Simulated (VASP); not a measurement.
# RbW (Fd-3m) in VASP: relaxation of cell and atoms with PBE

Aim: the relaxation of cell and atoms of RbW with PBE.

Program: VASP 6.6.1. These are calculated values, not measurements. Logs are shortened: lines on timing, memory, paths and dates and some standing lists are left out, and cuts for length are marked.

### 1 The cell of the first run

The structure is cubic, space group Fd-3m (No. 227). Conventional cell: a = 7.241 Å, b = 7.241 Å, c = 7.241 Å, α = 90.00°, β = 90.00°, γ = 90.00°. Within 4.1 Å of Rb (site symmetry -43m) lie 10 W at 3.14 to 3.62 Å and 4 Rb at 3.14 Å. W (site symmetry -43m) has 4 W at 3.14 Å and 10 Rb at 3.14 to 3.62 Å within 4.1 Å.

### 2 Relaxation of cell and atoms, PBE

Input file INCAR:

```
SYSTEM = RbW
  PREC = Accurate
  ENCUT = 600
  EDIFF = 1E-7
  ISMEAR = 0
  SIGMA = 0.1
  LREAL = .FALSE.
  LASPH = .TRUE.
  NELM = 80
  ALGO = Fast
  ISIF = 3
  LWAVE = .FALSE.
  LCHARG = .FALSE.
  GGA = PE
  IBRION = 2
  NSW = 100
  EDIFFG = -0.01
```

Input file KPOINTS:

```
regular mesh
0
G
  12 12 12
  0 0 0
```

Input file POSCAR:

```
RbW
1.0
    0.0000000000      3.6206858344      3.6206858344
    3.6206858344      0.0000000000      3.6206858344
    3.6206858344      3.6206858344      0.0000000000
Rb W
2 2
Direct
    0.0000000000      0.0000000000      0.0000000000
    0.2500000000      0.2500000000      0.2500000000
    0.5000000000      0.5000000000      0.5000000000
    0.7500000000      0.7500000000      0.7500000000
```

Potentials or basis: VASP PAW PBE potentials, release 64 (Rb_sv, W_sv).

The run is started by

```bash
cat potpaw_PBE.64/Rb_sv/POTCAR potpaw_PBE.64/W_sv/POTCAR > POTCAR
mpirun -np 1 vasp_std > vasp.out
```

OUTCAR:

```text
SYSTEM = RbW
   PREC = Accurate
   ENCUT = 600
   EDIFF = 1E-7
   ISMEAR = 0
   LREAL = .FALSE.
   LASPH = .TRUE.
   NELM = 80
   ISIF = 3
   GGA = PE
   IBRION = 2
   NSW = 100
   EDIFFG = -0.01

 ion  position               nearest neighbor table
   1  0.000  0.000  0.000-   4 3.14   4 3.14   4 3.14   2 3.14   4 3.14   2 3.14   2 3.14   2 3.14
                             3 3.62   3 3.62   3 3.62   3 3.62   3 3.62   3 3.62
   2  0.250  0.250  0.250-   1 3.14   1 3.14   1 3.14   1 3.14   3 3.14   3 3.14   3 3.14   3 3.14
                             4 3.62   4 3.62   4 3.62   4 3.62   4 3.62   4 3.62
   3  0.500  0.500  0.500-   2 3.14   2 3.14   2 3.14   2 3.14   4 3.14   4 3.14   4 3.14   4 3.14
                             1 3.62   1 3.62   1 3.62   1 3.62   1 3.62   1 3.62
   4  0.750  0.750  0.750-   3 3.14   3 3.14   3 3.14   1 3.14   3 3.14   1 3.14   1 3.14   1 3.14
                             2 3.62   2 3.62   2 3.62   2 3.62   2 3.62   2 3.62

  LATTYP: Found a face centered cubic cell.
 ALAT       =     7.2413716688

  Lattice vectors:

 A1 = (   0.0000000000,   3.6206858344,   3.6206858344)
 A2 = (   3.6206858344,   0.0000000000,   3.6206858344)
 A3 = (   3.6206858344,   3.6206858344,   0.0000000000)

Analysis of symmetry for initial positions (statically):
=====================================================================
 Subroutine PRICEL returns:
 Original cell was already a primitive cell.

 Routine SETGRP: Setting up the symmetry group for a
 face centered cubic supercell.

 Subroutine GETGRP returns: Found 48 space group operations
 (whereof 24 operations were pure point group operations)
 out of a pool of 48 trial point group operations.

The static configuration has the point symmetry T_d .
 The point group associated with its full space group is O_h .

Analysis of symmetry for dynamics (positions and initial velocities):
=====================================================================
 Subroutine PRICEL returns:
 Original cell was already a primitive cell.

 Routine SETGRP: Setting up the symmetry group for a
 face centered cubic supercell.

 Subroutine GETGRP returns: Found 48 space group operations
 (whereof 24 operations were pure point group operations)
 out of a pool of 48 trial point group operations.

The dynamic configuration has the point symmetry T_d .
 The point group associated with its full space group is O_h .

 Subroutine INISYM returns: Found 48 space group operations
 (whereof 24 operations are pure point group operations),
 and found     1 'primitive' translations

----------------------------------------------------------------------------------------

                                     Primitive cell

  volume of cell :      94.9298

  direct lattice vectors                    reciprocal lattice vectors
     0.000000000  3.620685834  3.620685834    -0.138095384  0.138095384  0.138095384
     3.620685834  0.000000000  3.620685834     0.138095384 -0.138095384  0.138095384
     3.620685834  3.620685834  0.000000000     0.138095384  0.138095384 -0.138095384

  length of vectors
     5.120423012  5.120423012  5.120423012     0.239188221  0.239188221  0.239188221

  position of ions in fractional coordinates (direct lattice)
     0.000000000  0.000000000  0.000000000
     0.250000000  0.250000000  0.250000000
     0.500000000  0.500000000  0.500000000
     0.750000000  0.750000000  0.750000000

  ion indices of the primitive-cell ions
   primitive index   ion index
                 1           1
                 2           2
                 3           3
                 4           4

----------------------------------------------------------------------------------------

 KPOINTS: regular mesh

Automatic generation of k-mesh.
 Grid dimensions read from file:
 generate k-points for:   12   12   12

 Generating k-lattice:

  Cartesian coordinates                     Fractional coordinates (reciprocal lattice)
    -0.011507949  0.011507949  0.011507949     0.083333333  0.000000000  0.000000000
     0.011507949 -0.011507949  0.011507949     0.000000000  0.083333333  0.000000000
     0.011507949  0.011507949 -0.011507949     0.000000000  0.000000000  0.083333333

  Length of vectors
     0.019932352  0.019932352  0.019932352

  Shift w.r.t. Gamma in fractional coordinates (k-lattice)
     0.000000000  0.000000000  0.000000000

 Subroutine IBZKPT returns following result:
 ===========================================

 Found     72 irreducible k-points:

 Following reciprocal coordinates:
            Coordinates               Weight
  0.000000  0.000000  0.000000      1.000000
  0.083333  0.000000  0.000000      8.000000
  0.166667  0.000000  0.000000      8.000000
  0.250000  0.000000  0.000000      8.000000
  0.333333  0.000000  0.000000      8.000000
  0.416667  0.000000  0.000000      8.000000
[... 16 lines left out ...]
  0.500000  0.166667  0.000000     24.000000
 -0.416667  0.166667  0.000000     24.000000
 [... further k-points ...]
   k-points           NKPTS =     72   k-points in BZ     NKDIM =     72   number of bands    NBANDS=     27
   number of dos      NEDOS =    301   number of ions     NIONS =      4
   total plane-waves  NPLWV =  74088
   dimension x,y,z NGX =    42 NGY =   42 NGZ =   42
   dimension x,y,z NGXF=    84 NGYF=   84 NGZF=   84
   ions per type =               2   2
   NGX,Y,Z   is equivalent  to a cutoff of  13.64, 13.64, 13.64 a.u.
   NGXF,Y,Z  is equivalent  to a cutoff of  27.27, 27.27, 27.27 a.u.
 SYSTEM =  RbW
   PREC   = accura    normal or accurate (medium, high low for compatibility)
   ISTART =      0    job   : 0-new  1-cont  2-samecut
   ICHARG =      2    charge: 1-file 2-atom 10-const
   ISPIN  =      1    spin polarized calculation?
   LNONCOLLINEAR =      F non collinear calculations
   LSORBIT =      F    spin-orbit coupling
   LASPH  =      T    aspherical Exc in radial PAW
   ENCUT  =  600.0 eV  44.10 Ry    6.64 a.u.  10.23 10.23 10.23*2*pi/ulx,y,z
   NELM   =     80;   NELMIN=  2; NELMDL= -5     # of ELM steps
   EDIFF  = 0.1E-06   stopping-criterion for ELM
   LREAL  =      F    real-space projection
   EDIFFG = -.1E-01   stopping-criterion for IOM
   NSW    =    100    number of steps for IOM
   IBRION =      2    ionic relax: 0-MD 1-quasi-New 2-CG
   NFREE  =      1    steps in history (QN), initial steepest desc. (CG)
   ISIF   =      3    stress and relaxation
   ISYM   =      2    0-nonsym 1-usesym 2-fastsym
   POTIM  = 0.5000    time-step for ionic-motion
   TEBEG  =    0.0;   TEEND  =   0.0 temperature during run
   PSTRESS=    0.0 pullay stress
   NELECT =      46.0000    total number of electrons
   NUPDOWN=      -1.0000    fix difference up-down
   EMIN   =  10.00;   EMAX   =-10.00  energy-range for DOS
   EFERMI =   0.00;   METHOD = LEGACY
   ISMEAR =     0;   SIGMA  =   0.10  broadening in eV -4-tet -1-fermi 0-gaus
   EFERMI_NEDOS =   21; number of points for ismear=-14 and -15
   IALGO  =     68    algorithm
   IMIX   =      4    mixing-type and parameters
     AMIX     =   0.40;   BMIX     =  1.00
     AMIX_MAG =   1.60;   BMIX_MAG =  1.00
  volume/ion in A,a.u.               =      23.73       160.15
  Fermi-wavevector in a.u.,A,eV,Ry     =   1.285859  2.429921 22.496318  1.653433
  Thomas-Fermi vector in A             =   2.417968
   LORBIT       =      0    0 simple, 1 ext, 2 COOP (PROOUT), +10 PAW based schemes
   GGA     = PE    functional components
   LHFCALC =     F    Hartree Fock is set to
   AEXX    =    0.0000 exact exchange contribution
   IVDW    =     0    specifies the selected vdW correction
   LEPSILON=     F    determine dielectric tensor
   LRPA    =     F    only Hartree local field effects (RPA)
 conjugate gradient relaxation of ions
 non-spin polarized calculation
 RMM-DIIS sequential band-by-band and
 Gauss-broadening in eV      SIGMA  =   0.10
  energy-cutoff  :      600.00
  volume of cell :       94.93
 maximum number of plane-waves:      3218
 NGX is ok and might be reduce to    42

--------------------------------------- Ionic step        1  -------------------------------------------

 number of electron      45.9999997 magnetization

 Free energy of the ion-electron system (eV)
  ---------------------------------------------------
  ext. energy  EPLUGINS =         0.00000000
  ---------------------------------------------------
  free energy    TOTEN  =       -18.16039928 eV

  energy without entropy =      -18.14700544  energy(sigma->0) =      -18.15370236

------------------------ aborting loop EDIFF was not reached (unconverged)  ----------------------------

  FORCE on cell =-STRESS in cart. coord.  units (eV):
  Direction    XX          YY          ZZ          XY          YZ          ZX
  --------------------------------------------------------------------------------------
  -------------------------------------------------------------------------------------
  Total        0.1553716      0.1553716      0.1553716      0.0000000      0.0000000     -0.0000000
  in kB        2.6222844      2.6222844      2.6222844      0.0000000      0.0000000     -0.0000000
  external PRESSURE =       2.6222844 kB  Pullay stress =       0.0000000 kB
[... 25 lines left out ...]
--------------------------------------- Ionic step        2  -------------------------------------------

 number of electron      45.9999998 magnetization

------------------------ aborting loop because EDIFF is reached ----------------------------------------

  FORCE on cell =-STRESS in cart. coord.  units (eV):
  Direction    XX          YY          ZZ          XY          YZ          ZX
  --------------------------------------------------------------------------------------
  -------------------------------------------------------------------------------------
  Total       -0.0431436     -0.0431436     -0.0431436      0.0000000      0.0000000      0.0000000
  in kB       -0.7240784     -0.7240784     -0.7240784      0.0000000      0.0000000      0.0000000
  external PRESSURE =      -0.7240784 kB  Pullay stress =       0.0000000 kB
[... 25 lines left out ...]
--------------------------------------- Ionic step        3  -------------------------------------------

 number of electron      45.9999997 magnetization

 Free energy of the ion-electron system (eV)
  ---------------------------------------------------
  ext. energy  EPLUGINS =         0.00000000
  ---------------------------------------------------
  free energy    TOTEN  =       -18.16074640 eV

  energy without entropy =      -18.14723902  energy(sigma->0) =      -18.15399271

 E-fermi :   5.0932     XC(G=0): -10.6918

 val. band max:        5.0863683176   @ k =   0.5000   0.4167   0.0000
 cond. band min:       5.1095629831   @ k =  -0.2500   0.1667   0.0000
 fundamental gap:      0.0231946655
 Fermi energy:         5.0932493426

 k-point     1 :       0.0000    0.0000    0.0000
  band No.  band energies     occupation
      1     -68.7433      2.00000
      2     -68.7249      2.00000
      3     -32.9483      2.00000
      4     -32.9483      2.00000
      5     -32.9483      2.00000
      6     -32.8305      2.00000
[... 709 lines left out ...]
     26       6.1427      0.00000
     27       6.2521      0.00000

 [... further k-points ...]

------------------------ aborting loop because EDIFF is reached ----------------------------------------

  FORCE on cell =-STRESS in cart. coord.  units (eV):
  Direction    XX          YY          ZZ          XY          YZ          ZX
  --------------------------------------------------------------------------------------
  -------------------------------------------------------------------------------------
  Total        0.0013952      0.0013952      0.0013952     -0.0000000     -0.0000000      0.0000000
  in kB        0.0234435      0.0234435      0.0234435     -0.0000000     -0.0000000      0.0000000
  external PRESSURE =       0.0234435 kB  Pullay stress =       0.0000000 kB
[... 19 lines left out ...]
  FREE ENERGIE OF THE ION-ELECTRON SYSTEM (eV)
  ---------------------------------------------------
  free  energy   TOTEN  =       -18.1607463973 eV

  energy  without entropy=      -18.1472390173  energy(sigma->0) =      -18.15399271

 reached required accuracy - stopping structural energy minimisation
```

Run time: 15 min. Hardware: 1 thread of AMD EPYC 9R45 (Zen 5), shared host; peak memory 0.38 GiB.

What came out:

```
Free energy                           : -18.1607 eV
Relaxed volume                        : 23.84 Å³/atom
Relaxed cell                          : a = 5.128 Å, b = 5.128 Å, c = 5.128 Å, α = 60.00°, β = 60.00°, γ = 60.00°
Space group after relaxing (to 0.1 Å) : Fd-3m (No. 227)
Energy gained by relaxing             : 0.1 meV/atom
Ionic steps                           : 3
Pressure after relaxing               : 0.0 GPa
Band gap on the k mesh                : zero (bands 23 and 24 overlap by 0.66 eV)
```

The path:
| step | energy change (eV) | largest force (eV/Å) | pressure (GPa) | volume (Å³) |
| --- | --- | --- | --- | --- |
| 1 | 0.0000 | 0.0000 | 0.26 | 94.93 |
| 2 | -0.0003 | 0.0000 | -0.07 | 95.46 |
| 3 | -0.0003 | 0.0000 | 0.00 | 95.35 |

Final structure:
```
CELL_PARAMETERS angstrom
0.00000 3.62605 3.62605
3.62605 0.00000 3.62605
3.62605 3.62605 0.00000
ATOMIC_POSITIONS crystal
Rb 0.00000 0.00000 0.00000
Rb 0.25000 0.25000 0.25000
W 0.50000 0.50000 0.50000
W 0.75000 0.75000 0.75000
```

Caveat: spin-orbit coupling is left out, which moves the levels of the heavy elements.

The gap in the log of VASP goes by the Fermi energy; the results here count the filled bands.